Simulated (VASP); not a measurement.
# MgB2: single point with r2SCAN

The system is MgB2.

```xyz
3
Lattice="3.0703 0.0000 0.0000 -1.5352 2.6590 0.0000 0.0000 0.0000 3.5063" Properties=species:S:1:pos:R:3 pbc="T T T"
Mg    0.0000    0.0000    0.0000
B     0.0000    1.7727    1.7532
B     1.5352    0.8863    1.7532
```

```
Program             : VASP 6.6.1
Task                : single point
Functional          : r2SCAN
Potentials or basis : VASP PAW PBE potentials, release 64 (Mg, B)
Cutoff              : 660 eV
k mesh              : 12 × 12 × 8
Occupations         : fermi-dirac, width 0.08 eV
Spin                : no spin polarisation
```

The pressure is -0.4 GPa and the band gap on the k mesh is zero (bands 4 and 5 overlap by 4.03 eV).

Stress tensor (GPa, compression positive):
```
-0.24  0.00  0.00
 0.00 -0.24  0.00
 0.00  0.00 -0.67
```

Levels at points of the mesh, in eV from the Fermi level:
| k point | band 2 | band 3 | band 4 | band 5 | band 6 | band 7 |
| --- | --- | --- | --- | --- | --- | --- |
| (0.00, 0.00, 0.00) | -3.19 | 0.37 | 0.37 | 1.98 | 6.65 | 6.65 |
| (0.50, 0.00, 0.00) | -8.37 | -2.36 | 0.17 | 3.30 | 4.13 | 5.81 |
| (0.00, 0.00, 0.50) | -7.84 | 0.78 | 0.78 | 6.97 | 6.97 | 8.64 |
| (0.50, 0.00, 0.50) | -7.44 | -3.81 | -2.06 | -1.27 | 6.10 | 9.57 |

It took 78 s on 1 thread of Intel Xeon 8481C (shared host), peak memory 0.2 GiB.

Caveat: the PAW data sets were made with another functional, which shifts forces and pressure a little.
